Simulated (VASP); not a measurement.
# BiIr (P1) in VASP: single point with PBE

Aim: the single point of BiIr with PBE.

All numbers are computed with VASP 6.6.1; they aren't measurements. Logs are shortened: lines on timing, memory, paths and dates and some standing lists are left out, and cuts for length are marked.

## 1. The cell of the first run

The typed cell holds 2 atoms: a = 4.378 Å, b = 4.386 Å, c = 4.419 Å, α = 60.25°, β = 60.26°, γ = 59.24°.

## 2. Single point, PBE (atoms moved at random and the cell strained at random)

INCAR reads:

```
SYSTEM = BiIr
PREC = Accurate ; ENCUT = 500
EDIFF = 1E-6 ; ISMEAR = 0
SIGMA = 0.05 ; LREAL = .FALSE.
LASPH = .TRUE. ; NELM = 120
ALGO = Normal ; ISIF = 2
LWAVE = .FALSE. ; LCHARG = .TRUE.
GGA = PE ; LELF = .TRUE.
LVHAR = .TRUE. ; NBANDS = 19
GGA_COMPAT = .FALSE.
```

KPOINTS reads:

```
Automatic mesh
0
G
  10 10 10
  0 0 0
```

POSCAR reads:

```
BiIr
1.0
    0.0204864635      3.0775463254      3.1134439581
    3.0849989678      0.0162855079      3.1176449138
    3.1264266658      3.1231749790     -0.0251421901
Ir Bi
1 1
Direct
    0.0371752628     -0.0403125517      0.0024165498
    0.2128247372      0.2903125517      0.2475834502
```

Potentials or basis: VASP PAW PBE potentials, release 64 (Ir, Bi_d).

On the command line:

```sh
> cat potpaw_PBE.64/Ir/POTCAR potpaw_PBE.64/Bi_d/POTCAR > POTCAR
> mpirun -np 1 vasp_std > vasp.out
```

OUTCAR:

```text
SYSTEM = BiIr
   PREC = Accurate
   ENCUT = 500
   EDIFF = 1E-6
   ISMEAR = 0
   LREAL = .FALSE.
   LASPH = .TRUE.
   NELM = 120
   ISIF = 2
   GGA = PE

 ion  position               nearest neighbor table
   1  0.037  0.960  0.002-   2 2.40   2 2.72   2 2.76   2 2.94
   2  0.213  0.290  0.248-   1 2.40   1 2.72   1 2.76   1 2.94

  LATTYP: Found a triclinic cell.
 ALAT       =     4.4158430140
 B/A-ratio  =     1.0007619855
 C/A-ratio  =     0.9809176842
 COS(alpha) =     0.0010455881
 COS(beta)  =     0.4896244524
 COS(gamma) =     0.5089496131

  Lattice vectors:

 A1 = (   3.1059402023,   0.0456286536,  -3.1385861482)
 A2 = (   3.1264266658,   3.1231749790,  -0.0251421901)
 A3 = (   3.0645125043,  -3.0612608175,   0.0042009557)

Analysis of symmetry for initial positions (statically):
=====================================================================
 Subroutine PRICEL returns:
 Original cell was already a primitive cell.

 Routine SETGRP: Setting up the symmetry group for a
 triclinic supercell.

 Subroutine GETGRP returns: Found  1 space group operations
 (whereof  1 operations were pure point group operations)
 out of a pool of  2 trial point group operations.

The static configuration has the point symmetry C_1 .

Analysis of symmetry for dynamics (positions and initial velocities):
=====================================================================
 Subroutine PRICEL returns:
 Original cell was already a primitive cell.

 Routine SETGRP: Setting up the symmetry group for a
 triclinic supercell.

 Subroutine GETGRP returns: Found  1 space group operations
 (whereof  1 operations were pure point group operations)
 out of a pool of  2 trial point group operations.

The dynamic configuration has the point symmetry C_1 .

 Subroutine INISYM returns: Found  1 space group operations
 (whereof  1 operations are pure point group operations),
 and found     1 'primitive' translations

----------------------------------------------------------------------------------------

                                     Primitive cell

  volume of cell :      59.8758

  direct lattice vectors                    reciprocal lattice vectors
     0.020486463  3.077546325  3.113443958    -0.162625913  0.164083793  0.160065883
     3.084998968  0.016285508  3.117644914     0.163692228 -0.162577634  0.159626038
     3.126426666  3.123174979 -0.025142190     0.159396439  0.159348160 -0.158559723

  length of vectors
     4.377812737  4.386022533  4.419207822     0.281054737  0.280547865  0.275572579

  position of ions in fractional coordinates (direct lattice)
     0.037175263  0.959687448  0.002416550
     0.212824737  0.290312552  0.247583450

  ion indices of the primitive-cell ions
   primitive index   ion index
                 1           1
                 2           2

----------------------------------------------------------------------------------------

 KPOINTS: Automatic mesh

Automatic generation of k-mesh.
 Grid dimensions read from file:
 generate k-points for:   10   10   10

 Generating k-lattice:

  Cartesian coordinates                     Fractional coordinates (reciprocal lattice)
    -0.016262591  0.016408379  0.016006588     0.100000000  0.000000000  0.000000000
     0.016369223 -0.016257763  0.015962604     0.000000000  0.100000000 -0.000000000
     0.015939644  0.015934816 -0.015855972     0.000000000  0.000000000  0.100000000

  Length of vectors
     0.028105474  0.028054786  0.027557258

  Shift w.r.t. Gamma in fractional coordinates (k-lattice)
     0.000000000  0.000000000  0.000000000

 Subroutine IBZKPT returns following result:
 ===========================================

 Found    504 irreducible k-points:

 Following reciprocal coordinates:
            Coordinates               Weight
  0.000000  0.000000  0.000000      1.000000
  0.100000  0.000000 -0.000000      2.000000
  0.200000  0.000000 -0.000000      2.000000
  0.300000  0.000000  0.000000      2.000000
  0.400000  0.000000  0.000000      2.000000
  0.500000  0.000000  0.000000      1.000000
[... 16 lines left out ...]
 -0.400000  0.200000 -0.000000      2.000000
 -0.300000  0.200000 -0.000000      2.000000
 [... further k-points ...]
   k-points           NKPTS =    504   k-points in BZ     NKDIM =    504   number of bands    NBANDS=     19
   number of dos      NEDOS =    301   number of ions     NIONS =      2
   total plane-waves  NPLWV =  32768
   dimension x,y,z NGX =    32 NGY =   32 NGZ =   32
   dimension x,y,z NGXF=    64 NGYF=   64 NGZF=   64
   ions per type =               1   1
   NGX,Y,Z   is equivalent  to a cutoff of  12.15, 12.13, 12.04 a.u.
   NGXF,Y,Z  is equivalent  to a cutoff of  24.30, 24.26, 24.08 a.u.
 SYSTEM =  BiIr
   PREC   = accura    normal or accurate (medium, high low for compatibility)
   ISTART =      0    job   : 0-new  1-cont  2-samecut
   ICHARG =      2    charge: 1-file 2-atom 10-const
   ISPIN  =      1    spin polarized calculation?
   LNONCOLLINEAR =      F non collinear calculations
   LSORBIT =      F    spin-orbit coupling
   LASPH  =      T    aspherical Exc in radial PAW
   ENCUT  =  500.0 eV  36.75 Ry    6.06 a.u.   7.98  8.00  8.06*2*pi/ulx,y,z
   NELM   =    120;   NELMIN=  2; NELMDL= -5     # of ELM steps
   EDIFF  = 0.1E-05   stopping-criterion for ELM
   LREAL  =      F    real-space projection
   EDIFFG = 0.1E-04   stopping-criterion for IOM
   NSW    =      0    number of steps for IOM
   IBRION =     -1    ionic relax: 0-MD 1-quasi-New 2-CG
   NFREE  =      0    steps in history (QN), initial steepest desc. (CG)
   ISIF   =      2    stress and relaxation
   ISYM   =      2    0-nonsym 1-usesym 2-fastsym
   POTIM  = 0.5000    time-step for ionic-motion
   TEBEG  =    0.0;   TEEND  =   0.0 temperature during run
   PSTRESS=    0.0 pullay stress
   NELECT =      24.0000    total number of electrons
   NUPDOWN=      -1.0000    fix difference up-down
   EMIN   =  10.00;   EMAX   =-10.00  energy-range for DOS
   EFERMI =   0.00;   METHOD = LEGACY
   ISMEAR =     0;   SIGMA  =   0.05  broadening in eV -4-tet -1-fermi 0-gaus
   EFERMI_NEDOS =   21; number of points for ismear=-14 and -15
   IALGO  =     38    algorithm
   IMIX   =      4    mixing-type and parameters
     AMIX     =   0.40;   BMIX     =  1.00
     AMIX_MAG =   1.60;   BMIX_MAG =  1.00
  volume/ion in A,a.u.               =      29.94       202.03
  Fermi-wavevector in a.u.,A,eV,Ry     =   1.207058  2.281009 19.823534  1.456989
  Thomas-Fermi vector in A             =   2.342707
   LORBIT       =      0    0 simple, 1 ext, 2 COOP (PROOUT), +10 PAW based schemes
   GGA     = PE    functional components
   LHFCALC =     F    Hartree Fock is set to
   AEXX    =    0.0000 exact exchange contribution
   IVDW    =     0    specifies the selected vdW correction
   LEPSILON=     F    determine dielectric tensor
   LRPA    =     F    only Hartree local field effects (RPA)
 non-spin polarized calculation
 Gauss-broadening in eV      SIGMA  =   0.05
  energy-cutoff  :      500.00
  volume of cell :       59.88
 maximum number of plane-waves:      1544
   NGX = 15   NGY = 15   NGZ = 17

 number of electron      24.0000003 magnetization

 Free energy of the ion-electron system (eV)
  ---------------------------------------------------
  ext. energy  EPLUGINS =         0.00000000
  ---------------------------------------------------
  free energy    TOTEN  =       -10.82318844 eV

  energy without entropy =      -10.82127343  energy(sigma->0) =      -10.82223094

 E-fermi :   4.8196     XC(G=0):  -9.7290

 val. band max:        4.8179143922   @ k =  -0.4000   0.3000   0.2000
 cond. band min:       4.8210403247   @ k =  -0.4000  -0.1000   0.2000
 fundamental gap:      0.0031259325
 Fermi energy:         4.8196305822

 k-point     1 :       0.0000    0.0000    0.0000
  band No.  band energies     occupation
      1     -17.8449      2.00000
      2     -17.7954      2.00000
      3     -17.7880      2.00000
      4     -17.7607      2.00000
      5     -17.7524      2.00000
      6      -7.0342      2.00000
[... 11 lines left out ...]
     18      12.4424      0.00000
     19      12.9917      0.00000

 k-point     2 :       0.1000    0.0000   -0.0000
  band No.  band energies     occupation
      1     -17.8450      2.00000
      2     -17.7950      2.00000
      3     -17.7871      2.00000
      4     -17.7603      2.00000
      5     -17.7526      2.00000
      6      -6.9701      2.00000
[... 11 lines left out ...]
     18      12.6499      0.00000
     19      13.8703      0.00000

 k-point     3 :       0.2000    0.0000   -0.0000
  band No.  band energies     occupation
      1     -17.8452      2.00000
      2     -17.7940      2.00000
      3     -17.7845      2.00000
      4     -17.7595      2.00000
      5     -17.7529      2.00000
      6      -6.7946      2.00000
[... 11 lines left out ...]
     18      13.0642      0.00000
     19      13.7768      0.00000

 k-point     4 :       0.3000    0.0000    0.0000
  band No.  band energies     occupation
      1     -17.8456      2.00000
      2     -17.7927      2.00000
      3     -17.7812      2.00000
      4     -17.7583      2.00000
      5     -17.7534      2.00000
      6      -6.5607      2.00000
[... 11 lines left out ...]
     18      13.2928      0.00000
     19      13.6885      0.00000

 k-point     5 :       0.4000    0.0000    0.0000
  band No.  band energies     occupation
      1     -17.8459      2.00000
      2     -17.7916      2.00000
      3     -17.7786      2.00000
      4     -17.7574      2.00000
      5     -17.7537      2.00000
      6      -6.3549      2.00000
[... 11 lines left out ...]
     18      13.3250      0.00000
     19      14.8856      0.00000
[... 334 lines left out ...]
      2     -17.8000      2.00000
      3     -17.7803      2.00000
      4     -17.7602      2.00000
      5     -17.7526      2.00000
      6      -6.2824      2.00000
[... 11 lines left out ...]
     18      13.9381      0.00000
     19      15.8491      0.00000

 k-point    22 :       0.5000    0.2000   -0.0000
  band No.  band energies     occupation
      1     -17.8489      2.00000
      2     -17.7984      2.00000
      3     -17.7798      2.00000
      4     -17.7586      2.00000
      5     -17.7530      2.00000
      6      -6.1244      2.00000
[... 11 lines left out ...]
     18      13.6157      0.00000
     19      15.8665      0.00000

 k-point    23 :      -0.4000    0.2000   -0.0000
  band No.  band energies     occupation
      1     -17.8511      2.00000
      2     -17.7964      2.00000
      3     -17.7813      2.00000
      4     -17.7571      2.00000
      5     -17.7535      2.00000
      6      -6.0889      2.00000
[... 11 lines left out ...]
     18      14.2159      0.00000
     19      16.0061      0.00000

 k-point    24 :      -0.3000    0.2000   -0.0000
  band No.  band energies     occupation
      1     -17.8532      2.00000
      2     -17.7948      2.00000
      3     -17.7842      2.00000
      4     -17.7562      2.00000
      5     -17.7540      2.00000
      6      -6.1927      2.00000
[... 11 lines left out ...]
     18      13.4043      0.00000
     19      15.4876      0.00000

 [... further k-points ...]

------------------------ aborting loop because EDIFF is reached ----------------------------------------

  FORCE on cell =-STRESS in cart. coord.  units (eV):
  Direction    XX          YY          ZZ          XY          YZ          ZX
  --------------------------------------------------------------------------------------
  -------------------------------------------------------------------------------------
  Total        0.3349965      0.2650583      1.5302491     -1.8786118     -3.3276863      3.6219408
  in kB        8.9639484      7.0925183     40.9469203    -50.2685268    -89.0433473     96.9171098
  external PRESSURE =      19.0011290 kB  Pullay stress =       0.0000000 kB

 VOLUME and BASIS-vectors are now :
 -----------------------------------------------------------------------------
  energy-cutoff  :      500.00
  volume of cell :       59.88
      direct lattice vectors                 reciprocal lattice vectors
     0.020486463  3.077546325  3.113443958    -0.162625913  0.164083793  0.160065883
     3.084998968  0.016285508  3.117644914     0.163692228 -0.162577634  0.159626038
     3.126426666  3.123174979 -0.025142190     0.159396439  0.159348160 -0.158559723

 POSITION                                       TOTAL-FORCE (eV/Angst)
 -----------------------------------------------------------------------------------
      2.96895      0.13758      3.10765         2.534193     -2.750237      2.252649
      1.67403      1.43295      1.56148        -2.534193      2.750237     -2.252649
 -----------------------------------------------------------------------------------
    total drift:                               -0.000066      0.000017     -0.000358

  FREE ENERGIE OF THE ION-ELECTRON SYSTEM (eV)
  ---------------------------------------------------
  free  energy   TOTEN  =       -10.8231884391 eV

  energy  without entropy=      -10.8212734324  energy(sigma->0) =      -10.82223094
```

Wall time 2 min (1 thread of Intel Xeon 6975P-C (Granite Rapids), shared host); peak memory 0.63 GiB.

Results:

* Free energy: -10.8232 eV
* Pressure: 1.9 GPa
* Largest force: 4.366 eV/Å
* Band gap on the k mesh: zero (bands 12 and 13 overlap by 2.67 eV)

Forces on the atoms (eV/Å):
```
Ir   2.534 -2.750  2.253
Bi  -2.534  2.750 -2.253
```

Levels at points of the mesh, in eV from the Fermi level:
```tsv
k point	band 9	band 10	band 11	band 12	band 13	band 14	band 15	band 16
(0.00, 0.00, 0.00)	-2.81	-1.43	-1.31	2.03	3.94	4.40	4.71	6.48
(0.50, 0.00, 0.00)	-3.23	-1.45	-1.08	-0.89	2.37	3.22	3.29	7.26
(0.00, 0.50, 0.00)	-2.31	-1.58	-1.57	-1.28	1.49	2.23	3.93	7.50
(0.50, 0.50, 0.00)	-1.98	-1.56	-1.29	-0.96	-0.15	0.71	4.69	5.10
(0.00, 0.00, 0.50)	-2.86	-1.60	-1.19	-1.01	2.08	2.99	3.87	7.15
(0.50, 0.00, 0.50)	-1.89	-1.47	-1.35	-0.99	-0.13	0.46	4.61	5.18
(0.00, 0.50, 0.50)	-1.90	-1.48	-1.36	-1.00	-0.02	0.37	4.53	5.24
(0.50, 0.50, 0.50)	-2.82	-1.60	-1.20	-1.01	1.97	2.92	3.76	7.05
```

Caveat: the cell differs from its parent crystal (atoms moved at random and the cell strained at random); spin-orbit coupling is left out, which moves the levels of the heavy elements; forces of over 1 eV/Å act on the atoms, so gaps and moduli don't describe the material at rest.
